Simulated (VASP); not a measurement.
A run of VASP 6.6.1:

Contents of INCAR:

```
PREC = Accurate
ENCUT = 500
EDIFF = 1E-7
ISMEAR = 0
SIGMA = 0.02
LREAL = False
LASPH = True
NELM = 120
ALGO = Normal
ISIF = 3
LWAVE = False
LCHARG = False
GGA = PE
IBRION = 2
NSW = 100
EDIFFG = -0.002
GGA_COMPAT = False
NELMIN = 4
```

File KPOINTS:

```
Automatic mesh
0
Gamma
  10 10 10
```

POSCAR

```
ZnS
1.0
    0.0000000000      2.6936828800      2.6936828800
    2.6936828800      0.0000000000      2.6936828800
    2.6936828800      2.6936828800      0.0000000000
Zn S
1 1
Direct
    0.0000000000      0.0000000000      0.0000000000
    0.2500000000      0.2500000000      0.2500000000
```

Potentials or basis: VASP PAW PBE potentials, release 64 (Zn, S).

Command:

```sh
$ cat potpaw_PBE.64/Zn/POTCAR potpaw_PBE.64/S/POTCAR > POTCAR
$ mpirun -np 1 vasp_std > vasp.out
```

Hardware: 1 thread of Intel Xeon 8481C, on a shared host.

Question: How long does it take, and how much memory?

Answer: Wall time 62 s on 1 thread of Intel Xeon 8481C, with other jobs on the host, peak memory 0.17 GiB. Counts: scf iterations 31, k points 47, ion steps 3.
